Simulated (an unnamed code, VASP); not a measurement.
Two plane-wave programs on Ni

Contents of INCAR:

```
SYSTEM = Ni
ALGO = Normal ; DIPOL = 0.5 0.5 0.500
EDIFF = 1E-7 ; ENCUT = 520
GGA = PE ; IDIPOL = 3
ISIF = 2 ; ISMEAR = 1
ISPIN = 2 ; LASPH = .TRUE.
LCHARG = .FALSE. ; LDIPOL = .TRUE.
LMAXMIX = 4 ; LORBIT = 11
LREAL = .FALSE. ; LWAVE = .FALSE.
MAGMOM = 1 1 1 1 ; NBANDS = 32
NELM = 150 ; PREC = Accurate
SIGMA = 0.1
```

Contents of KPOINTS:

```
k-points
0
G
  16 16 1
  0 0 0
```

File POSCAR:

```
Ni
1.0
    2.4893873964      0.0000000000      0.0000000000
    0.0000000000      2.4893873964      0.0000000000
    0.0000000000      0.0000000000     21.2808000000
Ni
4
Direct
    0.2500000000      0.2500000000      0.3783360471
    0.7500000000      0.7500000000      0.4580019182
    0.2500000000      0.2500000000      0.5419981692
    0.7500000000      0.7500000000      0.6216638649
```

Input for the unnamed code:

```yaml
crystal:
  lattice:
    - [2.4893873964, 0.0, 0.0]
    - [0.0, 2.4893873964, 0.0]
    - [0.0, 0.0, 21.2808]
  atoms:
    - { symbol: Ni, position: [0.25, 0.25, 0.3783360471], spin: 1.0 }
    - { symbol: Ni, position: [0.75, 0.75, 0.4580019182], spin: 1.0 }
    - { symbol: Ni, position: [0.25, 0.25, 0.5419981692], spin: 1.0 }
    - { symbol: Ni, position: [0.75, 0.75, 0.6216638649], spin: 1.0 }
  periodic: [true, true, false]
magnetization:
  spin_polarized: true
kpoints:
  mp_grid: { grid: [16, 16, 1] }
scf:
  occupations: { method: methfessel_paxton, width: 0.1 }
hamiltonian:
  xc: pbe
  pseudopotentials: { kind: paw }
output:
  forces: true
  stress: true
  eigenvalues: true
basis:
  ecutwfc: "44.1 Ry"
```

Alike in both runs: task single point; functional PBE; k mesh 16 × 16 × 1; occupations methfessel-paxton of order 1, width 0.1 eV; collinear spin.

|  | VASP | unnamed code |
| --- | --- | --- |
| version | VASP 6.6.1 | unnamed code |
| potentials or method | VASP PAW PBE potentials, release 64 (Ni) | PAW with the unnamed code's default frozen-core files, scalar-relativistic |
| plane-wave cutoff (eV) | 520 | 600 |
| valence electrons in the cell | 40 | 72 |

```tsv
	VASP	unnamed code	unnamed code less VASP
gap on the k mesh at the Fermi level (eV)	none	none	-
rms of the force components (eV/Å)	0.006	0.004	-0.0027
net moment per atom (μB)	0.66	0.68	+0.019
size of the moment on the site where the two differ most (μB)	0.65	0.70	+0.048
```

Site moments also hang on the region over which each program counts them. Atom by atom the forces differ by 0.005 eV/Å (rms over components). A gap of «none» marks a metal or a gap that the smearing closes. With one functional, cell and mesh, what is left measures potentials, basis and numerics. VASP's potentials hold 40 valence electrons a cell and the unnamed code's 72, so a difference there can come from the potentials and not from the codes. The unnamed code's warnings: slab cell height set, stability check not made, structure snapped to symmetry.

Time and hardware:

- unnamed code: 63 s of wall time on 2 threads of an Intel Xeon 6975P-C (Granite Rapids), started by `dft run input.yaml --threads 2 --pin off --max-ram 6144MiB --backend cpu --events-out ev --progress --plain --runs-dir out`.

Each run was timed once on a host shared with other jobs, which can slow it. A time includes anything else that the run computed. The unnamed code was a development build.
